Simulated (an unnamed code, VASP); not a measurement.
Au in VASP and in the unnamed code

INCAR

```
SYSTEM = Au
PREC = Accurate
ENCUT = 600
EDIFF = 1E-7
ISMEAR = -1
SIGMA = 0.1
LREAL = .False.
LASPH = .True.
NELM = 100
ALGO = Normal
ISIF = 3
LWAVE = .False.
LCHARG = .False.
GGA = CA
IBRION = 2
NSW = 80
EDIFFG = -0.01
```

The input KPOINTS:

```
regular mesh
0
Gamma
  13 13 7
  0 0 0
```

Contents of POSCAR:

```
Au
1.0
    2.8837471341      0.0000000000      0.0000000000
   -1.4418735670      2.4973982762      0.0000000000
    0.0000000000      0.0000000000      4.7091590700
Au
2
Direct
    0.3333333333      0.6666666667      0.2500000000
    0.6666666667      0.3333333333      0.7500000000
```

Input for the unnamed code:

```yaml
crystal:
  lattice:
    - [2.8837471341, 0.0, 0.0]
    - [-1.441873567, 2.4973982762, 0.0]
    - [0.0, 0.0, 4.70915907]
  atoms:
    - { symbol: Au, position: [0.3333333333, 0.6666666667, 0.25] }
    - { symbol: Au, position: [0.6666666667, 0.3333333333, 0.75] }
hamiltonian:
  xc: lda
  pseudopotentials:
    kind: paw
    paw:
      Au: "pseudopotentials/Au.paw"
basis:
  ecutwfc: 420
  fft_grid_basis: typed
kpoints:
  mp_grid: { grid: [13, 13, 7], shift: [0, 0, 0] }
magnetization:
  spin_polarized: false
scf:
  occupations: { method: fermi_dirac, width: 0.1 }
relax:
  max_steps: 60
  f_tol: 0.01
  cell: {}
```

Alike in both runs: task relaxation of cell and atoms; functional LDA; k mesh 13 × 13 × 7; occupations fermi-dirac, width 0.1 eV; no spin polarisation.

```csv
,VASP,unnamed code
version,VASP 6.6.1,unnamed code
potentials or method,"VASP PAW LDA potentials, release 64 (Au), cutoff 600 eV","plane waves (420 eV) with PAW, scalar-relativistic"
valence electrons in the cell,22,38
```

|  | VASP | unnamed code | unnamed code less VASP |
| --- | --- | --- | --- |
| relaxed volume (Å³/atom) | 16.62 | 16.58 | -0.041 |
| relaxed cell length with the largest relative difference (Å) | 2.843 | 2.840 | -0.0031 |

LDA's correlation is that of Perdew and Zunger in VASP and of Perdew and Wang (1992) in the unnamed code. VASP's potentials hold 22 valence electrons a cell and the unnamed code's 38, so a difference there can come from the potentials and not from the codes.

Spin-orbit coupling is off throughout.

Cost of the runs:

- unnamed code: 8.4 s of wall time on 2 threads of an Arm Neoverse V1.

Each time is that of a single run on a shared host, so it is rough. The unnamed code's time covers its whole relaxation, of 6 steps. The unnamed code was a development build.
